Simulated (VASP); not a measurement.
# Ba in VASP: single point with r2SCAN

Aim: the single point of Ba with r2SCAN.

All numbers are computed with VASP 6.6.1; they aren't measurements. Logs are shortened: lines on timing, memory, paths and dates and some standing lists are left out, and cuts for length are marked.

**1. The cell of the first run**

The typed cell holds 2 atoms: a = 4.384 Å, b = 4.384 Å, c = 7.182 Å, α = 90.00°, β = 90.00°, γ = 70.73°.

**2. Single point, r2SCAN**

Input file POSCAR:

```
Ba
1.0
    3.5749345195     -2.5371669015      0.0000000000
    3.5749345195      2.5371669015      0.0000000000
    0.0000000000      0.0000000000      7.1820182608
Ba
2
Direct
    0.7500309979      0.2499690021      0.2500000000
    0.2499690021      0.7500309979      0.7500000000
```

Input file INCAR.step1:

```
PREC     = Accurate       # precision mode
ENCUT    = 520            # plane-wave cutoff, eV
ISMEAR   = 0              # smearing method
SIGMA    = 0.1            # smearing width, eV
LREAL    = False          # projectors in reciprocal space
LASPH    = True           # aspherical terms in the spheres
NELM     = 80             # most SCF steps
NBANDS   = 17             # bands
GGA      = PE             # functional
ALGO     = Normal         # electronic algorithm
EDIFF    = 1E-4           # SCF threshold, eV
LWAVE    = True           # write WAVECAR
LCHARG   = False          # write CHGCAR
```

Input file INCAR.step2:

```
PREC     = Accurate       # precision mode
ENCUT    = 520            # plane-wave cutoff, eV
EDIFF    = 1E-6           # SCF threshold, eV
ISMEAR   = 0              # smearing method
SIGMA    = 0.1            # smearing width, eV
LREAL    = False          # projectors in reciprocal space
LASPH    = True           # aspherical terms in the spheres
NELM     = 80             # most SCF steps
ALGO     = Normal         # electronic algorithm
ISIF     = 2              # what is computed and relaxed
LWAVE    = False          # write WAVECAR
LCHARG   = True           # write CHGCAR
METAGGA  = R2SCAN         # meta-GGA
LMIXTAU  = True         
LELF     = True           # ELF
LVHAR    = True         
NBANDS   = 17             # bands
ISTART   = 1
```

Input file KPOINTS:

```
regular mesh
0
Gamma
  10 10 6
```

Potentials or basis: VASP PAW PBE potentials, release 64 (Ba_sv).

On the command line:

```console
cat potpaw_PBE.64/Ba_sv/POTCAR > POTCAR
cp INCAR.step1 INCAR
mpirun -np 1 vasp_std > vasp.out
cp INCAR.step2 INCAR
mpirun -np 1 vasp_std > vasp.out
```

OUTCAR:

```text
PREC = Accurate
   ENCUT = 520
   EDIFF = 1E-6
   ISMEAR = 0
   LREAL = False
   LASPH = True
   NELM = 80
   ISIF = 2
   METAGGA = R2SCAN
   ISTART = 1

 ion  position               nearest neighbor table
   1  0.750  0.250  0.250-   2 4.40   2 4.40   2 4.40   2 4.40
   2  0.250  0.750  0.750-   1 4.40   1 4.40   1 4.40   1 4.40

  LATTYP: Found a base centered orthorhombic cell.
 ALAT       =     5.0743338030
 B/A-ratio  =     1.4090261533
 C/A-ratio  =     1.4153618070

  Lattice vectors:

 A1 = (  -3.5749345195,  -2.5371669015,   0.0000000000)
 A2 = (   3.5749345195,  -2.5371669015,   0.0000000000)
 A3 = (   0.0000000000,   0.0000000000,   7.1820182608)

Analysis of symmetry for initial positions (statically):
=====================================================================
 Subroutine PRICEL returns:
 Original cell was already a primitive cell.

 Routine SETGRP: Setting up the symmetry group for a
 base centered orthorhombic supercell.

 Subroutine GETGRP returns: Found  8 space group operations
 (whereof  4 operations were pure point group operations)
 out of a pool of  8 trial point group operations.

The static configuration has the point symmetry C_2h.
 The point group associated with its full space group is D_2h.

Analysis of symmetry for dynamics (positions and initial velocities):
=====================================================================
 Subroutine PRICEL returns:
 Original cell was already a primitive cell.

 Routine SETGRP: Setting up the symmetry group for a
 base centered orthorhombic supercell.

 Subroutine GETGRP returns: Found  8 space group operations
 (whereof  4 operations were pure point group operations)
 out of a pool of  8 trial point group operations.

The dynamic configuration has the point symmetry C_2h.
 The point group associated with its full space group is D_2h.

 Subroutine INISYM returns: Found  8 space group operations
 (whereof  4 operations are pure point group operations),
 and found     1 'primitive' translations

----------------------------------------------------------------------------------------

                                     Primitive cell

  volume of cell :     130.2848

  direct lattice vectors                    reciprocal lattice vectors
     3.574934520 -2.537166902  0.000000000     0.139862702 -0.197070204  0.000000000
     3.574934520  2.537166902  0.000000000     0.139862702  0.197070204  0.000000000
     0.000000000  0.000000000  7.182018261     0.000000000  0.000000000  0.139236627

  length of vectors
     4.383762391  4.383762391  7.182018261     0.241657280  0.241657280  0.139236627

  position of ions in fractional coordinates (direct lattice)
     0.750030998  0.249969002  0.250000000
     0.249969002  0.750030998  0.750000000

  ion indices of the primitive-cell ions
   primitive index   ion index
                 1           1
                 2           2

----------------------------------------------------------------------------------------

 KPOINTS: regular mesh

Automatic generation of k-mesh.
 Grid dimensions read from file:
 generate k-points for:   10   10    6

 Generating k-lattice:

  Cartesian coordinates                     Fractional coordinates (reciprocal lattice)
     0.013986270 -0.019707020  0.000000000     0.100000000  0.000000000  0.000000000
     0.013986270  0.019707020  0.000000000     0.000000000  0.100000000  0.000000000
     0.000000000  0.000000000  0.023206105     0.000000000  0.000000000  0.166666667

  Length of vectors
     0.024165728  0.024165728  0.023206105

  Shift w.r.t. Gamma in fractional coordinates (k-lattice)
     0.000000000  0.000000000  0.000000000

 Subroutine IBZKPT returns following result:
 ===========================================

 Found    124 irreducible k-points:

 Following reciprocal coordinates:
            Coordinates               Weight
  0.000000  0.000000  0.000000      1.000000
  0.100000 -0.000000  0.000000      4.000000
  0.200000 -0.000000  0.000000      4.000000
  0.300000  0.000000  0.000000      4.000000
  0.400000 -0.000000  0.000000      4.000000
  0.500000 -0.000000  0.000000      2.000000
[... 16 lines left out ...]
  0.300000  0.300000  0.000000      2.000000
  0.400000  0.300000  0.000000      4.000000
 [... further k-points ...]
   k-points           NKPTS =    124   k-points in BZ     NKDIM =    124   number of bands    NBANDS=     17
   number of dos      NEDOS =    301   number of ions     NIONS =      2
   total plane-waves  NPLWV =  69984
   dimension x,y,z NGX =    36 NGY =   36 NGZ =   54
   dimension x,y,z NGXF=    72 NGYF=   72 NGZF=  108
   ions per type =               2
   NGX,Y,Z   is equivalent  to a cutoff of  13.65, 13.65, 12.50 a.u.
   NGXF,Y,Z  is equivalent  to a cutoff of  27.30, 27.30, 25.00 a.u.
 SYSTEM =  unknown system
   PREC   = accura    normal or accurate (medium, high low for compatibility)
   ISTART =      1    job   : 0-new  1-cont  2-samecut
   ICHARG =      0    charge: 1-file 2-atom 10-const
   ISPIN  =      1    spin polarized calculation?
   LNONCOLLINEAR =      F non collinear calculations
   LSORBIT =      F    spin-orbit coupling
   LASPH  =      T    aspherical Exc in radial PAW
   ENCUT  =  520.0 eV  38.22 Ry    6.18 a.u.   8.15  8.15 13.35*2*pi/ulx,y,z
   NELM   =     80;   NELMIN=  2; NELMDL=  0     # of ELM steps
   EDIFF  = 0.1E-05   stopping-criterion for ELM
   LREAL  =      F    real-space projection
   EDIFFG = 0.1E-04   stopping-criterion for IOM
   NSW    =      0    number of steps for IOM
   IBRION =     -1    ionic relax: 0-MD 1-quasi-New 2-CG
   NFREE  =      0    steps in history (QN), initial steepest desc. (CG)
   ISIF   =      2    stress and relaxation
   ISYM   =      2    0-nonsym 1-usesym 2-fastsym
   POTIM  = 0.5000    time-step for ionic-motion
   TEBEG  =    0.0;   TEEND  =   0.0 temperature during run
   PSTRESS=    0.0 pullay stress
   NELECT =      20.0000    total number of electrons
   NUPDOWN=      -1.0000    fix difference up-down
   EMIN   =  10.00;   EMAX   =-10.00  energy-range for DOS
   EFERMI =   0.00;   METHOD = LEGACY
   ISMEAR =     0;   SIGMA  =   0.10  broadening in eV -4-tet -1-fermi 0-gaus
   EFERMI_NEDOS =   21; number of points for ismear=-14 and -15
   IALGO  =     38    algorithm
   IMIX   =      4    mixing-type and parameters
     AMIX     =   0.40;   BMIX     =  1.00
     AMIX_MAG =   1.60;   BMIX_MAG =  1.00
  volume/ion in A,a.u.               =      65.14       439.60
  Fermi-wavevector in a.u.,A,eV,Ry     =   0.876571  1.656478 10.454393  0.768376
  Thomas-Fermi vector in A             =   1.996399
   LORBIT       =      0    0 simple, 1 ext, 2 COOP (PROOUT), +10 PAW based schemes
   METAGGA = R2SCAN    functional components
   LHFCALC =     F    Hartree Fock is set to
   AEXX    =    0.0000 exact exchange contribution
   IVDW    =     0    specifies the selected vdW correction
   LEPSILON=     F    determine dielectric tensor
   LRPA    =     F    only Hartree local field effects (RPA)
 non-spin polarized calculation
 Gauss-broadening in eV      SIGMA  =   0.10
  energy-cutoff  :      520.00
  volume of cell :      130.28
 maximum number of plane-waves:      3532
 NGX is ok and might be reduce to    36

 number of electron      19.9999997 magnetization

 Free energy of the ion-electron system (eV)
  ---------------------------------------------------
  ext. energy  EPLUGINS =         0.00000000
  ---------------------------------------------------
  free energy    TOTEN  =       -52.87203265 eV

  energy without entropy =      -52.86068094  energy(sigma->0) =      -52.86635680

 E-fermi :   1.6079     XC(G=0):  -7.7178

 val. band max:        1.5982129877   @ k =  -0.4000   0.2000   0.1667
 cond. band min:       1.6155328933   @ k =  -0.4000   0.3000   0.1667
 fundamental gap:      0.0173199056
 Fermi energy:         1.6079141500

 k-point     1 :       0.0000    0.0000    0.0000
  band No.  band energies     occupation
      1     -28.3587      2.00000
      2     -28.3188      2.00000
      3     -13.3315      2.00000
      4     -13.0384      2.00000
      5     -12.9113      2.00000
      6     -12.9078      2.00000
[... 9 lines left out ...]
     16       5.0219      0.00000
     17       5.0736      0.00000

 k-point     2 :       0.1000   -0.0000    0.0000
  band No.  band energies     occupation
      1     -28.3558      2.00000
      2     -28.3178      2.00000
      3     -13.3178      2.00000
      4     -13.0520      2.00000
      5     -12.9405      2.00000
      6     -12.9266      2.00000
[... 9 lines left out ...]
     16       4.8175      0.00000
     17       4.9784      0.00000

 k-point     3 :       0.2000   -0.0000    0.0000
  band No.  band energies     occupation
      1     -28.3479      2.00000
      2     -28.3155      2.00000
      3     -13.2790      2.00000
      4     -13.1019      2.00000
      5     -13.0276      2.00000
      6     -12.9503      2.00000
[... 9 lines left out ...]
     16       4.5728      0.00000
     17       4.9369      0.00000

 k-point     4 :       0.3000    0.0000    0.0000
  band No.  band energies     occupation
      1     -28.3371      2.00000
      2     -28.3136      2.00000
      3     -13.2211      2.00000
      4     -13.1784      2.00000
      5     -13.1335      2.00000
      6     -12.9706      2.00000
[... 9 lines left out ...]
     16       4.9759      0.00000
     17       5.2408      0.00000
[... 343 lines left out ...]
      1     -28.3322      2.00000
      2     -28.3158      2.00000
      3     -13.1851      2.00000
      4     -13.1130      2.00000
      5     -13.0859      2.00000
      6     -13.0569      2.00000
[... 9 lines left out ...]
     16       4.4414      0.00000
     17       5.6434      0.00000

 k-point    23 :       0.3000    0.3000    0.0000
  band No.  band energies     occupation
      1     -28.3318      2.00000
      2     -28.2994      2.00000
      3     -13.2409      2.00000
      4     -13.1948      2.00000
      5     -13.1438      2.00000
      6     -13.1038      2.00000
[... 9 lines left out ...]
     16       4.9290      0.00000
     17       5.1567      0.00000

 k-point    24 :       0.4000    0.3000    0.0000
  band No.  band energies     occupation
      1     -28.3255      2.00000
      2     -28.2963      2.00000
      3     -13.2517      2.00000
      4     -13.2132      2.00000
      5     -13.1934      2.00000
      6     -13.1130      2.00000
[... 9 lines left out ...]
     16       5.1194      0.00000
     17       5.3226      0.00000

 [... further k-points ...]
[... 5 lines left out ...]
  --------------------------------------------------------------------------------------
  -------------------------------------------------------------------------------------
  Total        0.0546683      0.0502997      0.0402335      0.0000000      0.0000000      0.0000000
  in kB        0.6722835      0.6185608      0.4947713      0.0000000      0.0000000      0.0000000
  external PRESSURE =       0.5952052 kB  Pullay stress =       0.0000000 kB

 VOLUME and BASIS-vectors are now :
 -----------------------------------------------------------------------------
  energy-cutoff  :      520.00
  volume of cell :      130.28
      direct lattice vectors                 reciprocal lattice vectors
     3.574934520 -2.537166902  0.000000000     0.139862702 -0.197070204  0.000000000
     3.574934520  2.537166902  0.000000000     0.139862702  0.197070204  0.000000000
     0.000000000  0.000000000  7.182018261     0.000000000  0.000000000  0.139236627

 POSITION                                       TOTAL-FORCE (eV/Angst)
 -----------------------------------------------------------------------------------
      3.57493     -1.26874      1.79550         0.000000      0.000173      0.000000
      3.57493      1.26874      5.38651         0.000000     -0.000173      0.000000
 -----------------------------------------------------------------------------------
    total drift:                               -0.000000     -0.000000     -0.000000

  FREE ENERGIE OF THE ION-ELECTRON SYSTEM (eV)
  ---------------------------------------------------
  free  energy   TOTEN  =       -52.8720326522 eV

  energy  without entropy=      -52.8606809420  energy(sigma->0) =      -52.86635680
```

It took 14 min on 1 thread of Intel Xeon Platinum 8488C (Sapphire Rapids), shared host; peak memory 0.44 GiB.

Results:

| Quantity | Value |
| --- | --- |
| Free energy | -52.8720 eV |
| Pressure | 0.1 GPa |
| Band gap on the k mesh | zero (bands 10 and 11 overlap by 1.04 eV) |

Levels at points of the mesh, in eV from the Fermi level:
```tsv
k point	band 6	band 7	band 8	band 9	band 10	band 11	band 12	band 13	band 14	band 15
(0.00, 0.00, 0.00)	-14.52	-14.52	-14.51	-2.86	-0.85	0.89	1.10	2.09	2.11	2.12
(0.50, 0.00, 0.00)	-14.69	-14.56	-14.56	-0.43	-0.43	0.51	0.52	0.97	0.97	3.29
(0.50, 0.50, 0.00)	-14.80	-14.65	-14.52	-0.84	-0.57	-0.56	0.89	1.13	3.45	3.99
(0.00, 0.00, 0.50)	-14.58	-14.52	-14.52	-1.83	-1.83	1.27	1.27	1.38	1.38	3.23
(0.50, 0.00, 0.50)	-14.65	-14.52	-14.52	-0.85	-0.85	0.90	0.90	1.11	1.11	3.45
(0.50, 0.50, 0.50)	-14.73	-14.66	-14.66	-0.24	-0.24	0.13	0.13	2.00	2.00	2.11
```

Caveat: the PAW data sets were made with another functional, which shifts forces and pressure a little; spin-orbit coupling is left out, which moves the levels of the heavy elements.
